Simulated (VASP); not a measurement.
# Ti2B3 (P4/mmm) in VASP: a series of runs

Ti2B3 is run at these levels: PBE; tasks: single point, relaxation of cell and atoms.

All numbers are computed with VASP 6.6.1; they aren't measurements. Logs are shortened: lines on timing, memory, paths and dates and some standing lists are left out, and cuts for length are marked.

## Step 1: The cell of the first run

The structure is tetragonal, space group P4/mmm (No. 123). Conventional cell: a = 4.216 Å, b = 4.216 Å, c = 4.643 Å, α = 90.00°, β = 90.00°, γ = 90.00°. Ti (site symmetry mmm) has 4 B at 2.25 Å and 4 Ti at 2.98 Å within 3.0 Å. B (site symmetry 4/mmm) has 2 B at 1.54 Å within 2.1 Å. Within 2.1 Å of B (site symmetry 4mm) lie 2 B at 1.54 to 1.56 Å.

The cell was generated, and may not be a known phase.

## Step 2: Single point, PBE

Contents of INCAR:

```
SYSTEM = Ti2B3
PREC     = Accurate       ! precision mode
ENCUT    = 520            ! plane-wave cutoff, eV
EDIFF    = 1E-6           ! SCF threshold, eV
ISMEAR   = 0              ! smearing method
SIGMA    = 0.1            ! smearing width, eV
LREAL    = .FALSE.        ! projectors in reciprocal space
LASPH    = .TRUE.         ! aspherical terms in the spheres
NELM     = 100            ! most SCF steps
ALGO     = Normal         ! electronic algorithm
ISIF     = 2              ! what is computed and relaxed
LWAVE    = .FALSE.        ! write WAVECAR
LCHARG   = .FALSE.        ! write CHGCAR
GGA      = PE             ! functional
NBANDS   = 24             ! bands
```

Contents of KPOINTS:

```
regular mesh
0
G
  10 10 8
  0 0 0
```

Contents of POSCAR:

```
Ti2B3
1.0
    4.2161732436      0.0000000000      0.0000000000
    0.0000000000      4.2161732436      0.0000000000
    0.0000000000      0.0000000000      4.6430185472
Ti B
2 3
Direct
    0.0000000000      0.5000000000      0.5000000000
    0.5000000000      0.0000000000      0.5000000000
    0.5000000000      0.5000000000      0.0000000000
    0.5000000000      0.5000000000      0.3318157209
    0.5000000000      0.5000000000      0.6681842791
```

Potentials or basis: VASP PAW PBE potentials, release 64 (Ti_sv, B).

Run with:

```bash
> cat potpaw_PBE.64/Ti_sv/POTCAR potpaw_PBE.64/B/POTCAR > POTCAR
> mpirun -np 1 vasp_std > vasp.out
```

OUTCAR:

```text
SYSTEM = Ti2B3
   PREC = Accurate
   ENCUT = 520
   EDIFF = 1E-6
   ISMEAR = 0
   LREAL = .FALSE.
   LASPH = .TRUE.
   NELM = 100
   ISIF = 2
   GGA = PE

 ion  position               nearest neighbor table
   1  0.000  0.500  0.500-   4 2.25   5 2.25   4 2.25   5 2.25
   2  0.500  0.000  0.500-   4 2.25   5 2.25   4 2.25   5 2.25
   3  0.500  0.500  0.000-   4 1.54   5 1.54
   4  0.500  0.500  0.332-   3 1.54   5 1.56   1 2.25   2 2.25   2 2.25   1 2.25
   5  0.500  0.500  0.668-   3 1.54   4 1.56   1 2.25   2 2.25   2 2.25   1 2.25

  LATTYP: Found a simple tetragonal cell.
 ALAT       =     4.2161732436
 C/A-ratio  =     1.1012399821

  Lattice vectors:

 A1 = (   4.2161732436,   0.0000000000,   0.0000000000)
 A2 = (   0.0000000000,   4.2161732436,   0.0000000000)
 A3 = (   0.0000000000,   0.0000000000,   4.6430185472)

Analysis of symmetry for initial positions (statically):
=====================================================================
 Subroutine PRICEL returns:
 Original cell was already a primitive cell.

 Routine SETGRP: Setting up the symmetry group for a
 simple tetragonal supercell.

 Subroutine GETGRP returns: Found 16 space group operations
 (whereof 16 operations were pure point group operations)
 out of a pool of 16 trial point group operations.

The static configuration has the point symmetry D_4h.

Analysis of symmetry for dynamics (positions and initial velocities):
=====================================================================
 Subroutine PRICEL returns:
 Original cell was already a primitive cell.

 Routine SETGRP: Setting up the symmetry group for a
 simple tetragonal supercell.

 Subroutine GETGRP returns: Found 16 space group operations
 (whereof 16 operations were pure point group operations)
 out of a pool of 16 trial point group operations.

The dynamic configuration has the point symmetry D_4h.

 Subroutine INISYM returns: Found 16 space group operations
 (whereof 16 operations are pure point group operations),
 and found     1 'primitive' translations

----------------------------------------------------------------------------------------

                                     Primitive cell

  volume of cell :      82.5348

  direct lattice vectors                    reciprocal lattice vectors
     4.216173244  0.000000000  0.000000000     0.237181905  0.000000000  0.000000000
     0.000000000  4.216173244  0.000000000     0.000000000  0.237181905  0.000000000
     0.000000000  0.000000000  4.643018547     0.000000000  0.000000000  0.215377128

  length of vectors
     4.216173244  4.216173244  4.643018547     0.237181905  0.237181905  0.215377128

  position of ions in fractional coordinates (direct lattice)
     0.000000000  0.500000000  0.500000000
     0.500000000  0.000000000  0.500000000
     0.500000000  0.500000000  0.000000000
     0.500000000  0.500000000  0.331815721
     0.500000000  0.500000000  0.668184279

  ion indices of the primitive-cell ions
   primitive index   ion index
                 1           1
                 2           2
                 3           3
                 4           4
                 5           5

----------------------------------------------------------------------------------------

 KPOINTS: regular mesh

Automatic generation of k-mesh.
 Grid dimensions read from file:
 generate k-points for:   10   10    8

 Generating k-lattice:

  Cartesian coordinates                     Fractional coordinates (reciprocal lattice)
     0.023718190  0.000000000  0.000000000     0.100000000  0.000000000  0.000000000
     0.000000000  0.023718190  0.000000000     0.000000000  0.100000000  0.000000000
     0.000000000  0.000000000  0.026922141     0.000000000  0.000000000  0.125000000

  Length of vectors
     0.023718190  0.023718190  0.026922141

  Shift w.r.t. Gamma in fractional coordinates (k-lattice)
     0.000000000  0.000000000  0.000000000

 Subroutine IBZKPT returns following result:
 ===========================================

 Found    105 irreducible k-points:

 Following reciprocal coordinates:
            Coordinates               Weight
  0.000000  0.000000  0.000000      1.000000
  0.100000  0.000000  0.000000      4.000000
  0.200000  0.000000  0.000000      4.000000
  0.300000  0.000000  0.000000      4.000000
  0.400000  0.000000  0.000000      4.000000
  0.500000  0.000000  0.000000      2.000000
[... 16 lines left out ...]
  0.100000  0.000000  0.125000      8.000000
  0.200000  0.000000  0.125000      8.000000
 [... further k-points ...]
   k-points           NKPTS =    105   k-points in BZ     NKDIM =    105   number of bands    NBANDS=     24
   number of dos      NEDOS =    301   number of ions     NIONS =      5
   total plane-waves  NPLWV =  36864
   dimension x,y,z NGX =    32 NGY =   32 NGZ =   36
   dimension x,y,z NGXF=    64 NGYF=   64 NGZF=   72
   ions per type =               2   3
   NGX,Y,Z   is equivalent  to a cutoff of  12.62, 12.62, 12.89 a.u.
   NGXF,Y,Z  is equivalent  to a cutoff of  25.24, 25.24, 25.78 a.u.
 SYSTEM =  Ti2B3
   PREC   = accura    normal or accurate (medium, high low for compatibility)
   ISTART =      0    job   : 0-new  1-cont  2-samecut
   ICHARG =      2    charge: 1-file 2-atom 10-const
   ISPIN  =      1    spin polarized calculation?
   LNONCOLLINEAR =      F non collinear calculations
   LSORBIT =      F    spin-orbit coupling
   LASPH  =      T    aspherical Exc in radial PAW
   ENCUT  =  520.0 eV  38.22 Ry    6.18 a.u.   7.84  7.84  8.63*2*pi/ulx,y,z
   NELM   =    100;   NELMIN=  2; NELMDL= -5     # of ELM steps
   EDIFF  = 0.1E-05   stopping-criterion for ELM
   LREAL  =      F    real-space projection
   EDIFFG = 0.1E-04   stopping-criterion for IOM
   NSW    =      0    number of steps for IOM
   IBRION =     -1    ionic relax: 0-MD 1-quasi-New 2-CG
   NFREE  =      0    steps in history (QN), initial steepest desc. (CG)
   ISIF   =      2    stress and relaxation
   ISYM   =      2    0-nonsym 1-usesym 2-fastsym
   POTIM  = 0.5000    time-step for ionic-motion
   TEBEG  =    0.0;   TEEND  =   0.0 temperature during run
   PSTRESS=    0.0 pullay stress
   NELECT =      33.0000    total number of electrons
   NUPDOWN=      -1.0000    fix difference up-down
   EMIN   =  10.00;   EMAX   =-10.00  energy-range for DOS
   EFERMI =   0.00;   METHOD = LEGACY
   ISMEAR =     0;   SIGMA  =   0.10  broadening in eV -4-tet -1-fermi 0-gaus
   EFERMI_NEDOS =   21; number of points for ismear=-14 and -15
   IALGO  =     38    algorithm
   IMIX   =      4    mixing-type and parameters
     AMIX     =   0.40;   BMIX     =  1.00
     AMIX_MAG =   1.60;   BMIX_MAG =  1.00
  volume/ion in A,a.u.               =      16.51       111.39
  Fermi-wavevector in a.u.,A,eV,Ry     =   1.206055  2.279113 19.790601  1.454568
  Thomas-Fermi vector in A             =   2.341733
   LORBIT       =      0    0 simple, 1 ext, 2 COOP (PROOUT), +10 PAW based schemes
   GGA     = PE    functional components
   LHFCALC =     F    Hartree Fock is set to
   AEXX    =    0.0000 exact exchange contribution
   IVDW    =     0    specifies the selected vdW correction
   LEPSILON=     F    determine dielectric tensor
   LRPA    =     F    only Hartree local field effects (RPA)
 non-spin polarized calculation
 Gauss-broadening in eV      SIGMA  =   0.10
  energy-cutoff  :      520.00
  volume of cell :       82.53
 maximum number of plane-waves:      2256
 NGX is ok and might be reduce to    32

 number of electron      32.9999991 magnetization

 Free energy of the ion-electron system (eV)
  ---------------------------------------------------
  ext. energy  EPLUGINS =         0.00000000
  ---------------------------------------------------
  free energy    TOTEN  =       -33.77670212 eV

  energy without entropy =      -33.76084439  energy(sigma->0) =      -33.76877325

 E-fermi :   3.8914     XC(G=0):  -9.3931

 val. band max:        3.8797449281   @ k =   0.2000   0.2000   0.5000
 cond. band min:       3.8986602330   @ k =   0.4000   0.3000   0.3750
 fundamental gap:      0.0189153048
 Fermi energy:         3.8914319093

 k-point     1 :       0.0000    0.0000    0.0000
  band No.  band energies     occupation
      1     -53.3570      2.00000
      2     -53.2951      2.00000
      3     -29.8100      2.00000
      4     -29.7481      2.00000
      5     -29.6285      2.00000
      6     -29.6285      2.00000
[... 16 lines left out ...]
     23       7.0481      0.00000
     24       7.9983      0.00000

 k-point     2 :       0.1000    0.0000    0.0000
  band No.  band energies     occupation
      1     -53.3555      2.00000
      2     -53.2966      2.00000
      3     -29.8085      2.00000
      4     -29.7496      2.00000
      5     -29.6231      2.00000
      6     -29.6223      2.00000
[... 16 lines left out ...]
     23       6.8585      0.00000
     24       8.0004      0.00000

 k-point     3 :       0.2000    0.0000    0.0000
  band No.  band energies     occupation
      1     -53.3511      2.00000
      2     -53.3010      2.00000
      3     -29.8041      2.00000
      4     -29.7540      2.00000
      5     -29.6071      2.00000
      6     -29.6042      2.00000
[... 16 lines left out ...]
     23       6.4817      0.00000
     24       8.0114      0.00000
[... 514 lines left out ...]
 k-point    23 :       0.1000    0.0000    0.1250
  band No.  band energies     occupation
      1     -53.3555      2.00000
      2     -53.2966      2.00000
      3     -29.8088      2.00000
      4     -29.7498      2.00000
      5     -29.6230      2.00000
      6     -29.6223      2.00000
[... 16 lines left out ...]
     23       6.8582      0.00000
     24       7.6948      0.00000

 k-point    24 :       0.2000    0.0000    0.1250
  band No.  band energies     occupation
      1     -53.3511      2.00000
      2     -53.3009      2.00000
      3     -29.8044      2.00000
      4     -29.7542      2.00000
      5     -29.6070      2.00000
      6     -29.6042      2.00000
[... 16 lines left out ...]
     23       6.5037      0.00000
     24       7.4938      0.00000

 [... further k-points ...]

------------------------ aborting loop because EDIFF is reached ----------------------------------------

  FORCE on cell =-STRESS in cart. coord.  units (eV):
  Direction    XX          YY          ZZ          XY          YZ          ZX
  --------------------------------------------------------------------------------------
  -------------------------------------------------------------------------------------
  Total        0.0227933      0.0227933      0.0034928      0.0000000      0.0000000     -0.0000000
  in kB        0.4424661      0.4424661      0.0678028      0.0000000      0.0000000     -0.0000000
  external PRESSURE =       0.3175783 kB  Pullay stress =       0.0000000 kB

 VOLUME and BASIS-vectors are now :
 -----------------------------------------------------------------------------
  energy-cutoff  :      520.00
  volume of cell :       82.53
      direct lattice vectors                 reciprocal lattice vectors
     4.216173244  0.000000000  0.000000000     0.237181905  0.000000000  0.000000000
     0.000000000  4.216173244  0.000000000     0.000000000  0.237181905  0.000000000
     0.000000000  0.000000000  4.643018547     0.000000000  0.000000000  0.215377128

 POSITION                                       TOTAL-FORCE (eV/Angst)
 -----------------------------------------------------------------------------------
      0.00000      2.10809      2.32151        -0.000000     -0.000000      0.000000
      2.10809      0.00000      2.32151        -0.000000     -0.000000      0.000000
      2.10809      2.10809      0.00000        -0.000000     -0.000000      0.000000
      2.10809      2.10809      1.54063         0.000000      0.000000     -0.022771
      2.10809      2.10809      3.10239        -0.000000      0.000000      0.022771
 -----------------------------------------------------------------------------------
    total drift:                                0.000000     -0.000000     -0.000000

  FREE ENERGIE OF THE ION-ELECTRON SYSTEM (eV)
  ---------------------------------------------------
  free  energy   TOTEN  =       -33.7767021157 eV

  energy  without entropy=      -33.7608443918  energy(sigma->0) =      -33.76877325
```

Wall time 77 s (1 thread of Intel Xeon 6975P-C (Granite Rapids), shared host); peak memory 0.3 GiB.

What came out:

```yaml
Free_energy: -33.7767 eV
Pressure: 0.0 GPa
Largest_force: 0.023 eV/Å
Band_gap_on_the_k_mesh: zero (an odd number of electrons rules out a gap without spin polarisation)
```

Forces on the atoms (eV/Å):
```
Ti   0.000  0.000  0.000
Ti   0.000  0.000  0.000
B    0.000  0.000  0.000
B    0.000  0.000 -0.023
B    0.000  0.000  0.023
```

Caveat: an odd number of electrons without spin polarisation forces a metal; a magnetic or distorted state may lie lower.

## Step 3: Relaxation of cell and atoms, PBE

Contents of INCAR:

```
PREC = Accurate
ENCUT = 600
EDIFF = 1E-7
ISMEAR = 0
SIGMA = 0.1
LREAL = F
LASPH = T
NELM = 80
ALGO = Normal
ISIF = 3
LWAVE = F
LCHARG = F
GGA = PE
IBRION = 2
NSW = 100
EDIFFG = -0.01
```

Contents of KPOINTS:

```
Automatic mesh
0
Gamma
  10 10 8
```

Contents of POSCAR:

```
Ti2B3
1.0
    4.2160316005      0.0000000000      0.0000000000
    0.0000000000      4.2160316005      0.0000000000
    0.0000000000      0.0000000000      4.6424444665
Ti B
2 3
Direct
    0.0000000000      0.5000000000      0.5000000000
    0.5000000000      0.0000000000      0.5000000000
    0.5000000000      0.5000000000      0.0000000000
    0.5000000000      0.5000000000      0.3319149383
    0.5000000000      0.5000000000      0.6680850617
```

Potentials or basis: VASP PAW PBE potentials, release 64 (Ti_sv, B).

Run with:

```bash
> cat potpaw_PBE.64/Ti_sv/POTCAR potpaw_PBE.64/B/POTCAR > POTCAR
> mpirun -np 1 vasp_std > vasp.out
```

It took 3.1 min on 1 thread of Intel Xeon 6975P-C (Granite Rapids), shared host; peak memory 0.35 GiB.

The run converged. Its results:

- Free energy: -33.7797 eV
- Relaxed volume: 16.51 Å³/atom
- Relaxed cell: a = 4.216 Å, b = 4.216 Å, c = 4.643 Å, α = 90.00°, β = 90.00°, γ = 90.00°
- Space group after relaxing (to 0.1 Å): P4/mmm (No. 123)
- Energy gained by relaxing: 0.0 meV/atom
- Ionic steps: 3
- Pressure after relaxing: 0.0 GPa
- Band gap on the k mesh: zero (an odd number of electrons rules out a gap without spin polarisation)

Final structure:
```cif
data_structure
_symmetry_space_group_name_H-M 'P 1'
_symmetry_Int_Tables_number 1
_cell_length_a 4.2163
_cell_length_b 4.2163
_cell_length_c 4.6427
_cell_angle_alpha 90.000
_cell_angle_beta 90.000
_cell_angle_gamma 90.000
_cell_volume 82.54
loop_
_atom_site_label
_atom_site_type_symbol
_atom_site_fract_x
_atom_site_fract_y
_atom_site_fract_z
_atom_site_occupancy
Ti1 Ti 0.00000 0.50000 0.50000 1
Ti2 Ti 0.50000 0.00000 0.50000 1
B1 B 0.50000 0.50000 0.00000 1
B2 B 0.50000 0.50000 0.33175 1
B3 B 0.50000 0.50000 0.66825 1
```

Levels at points of the mesh, in eV from the Fermi level:
```
           k point  band 15  band 16  band 17  band 18  band 19  band 20
(0.00, 0.00, 0.00)    -1.33    -1.33    -1.03     0.98     1.04     1.47
(0.50, 0.00, 0.00)    -0.84    -0.25    -0.05     0.20     1.00     1.04
(0.50, 0.50, 0.00)    -0.62    -0.22     0.42     0.59     0.59     1.23
(0.00, 0.00, 0.50)    -1.26    -1.26    -1.01     1.38     1.38     1.57
(0.50, 0.00, 0.50)    -2.24    -0.47     0.26     0.73     0.86     1.05
(0.50, 0.50, 0.50)    -1.89    -0.70     0.30     0.52     0.52     1.19
```

Caveat: an odd number of electrons without spin polarisation forces a metal; a magnetic or distorted state may lie lower.
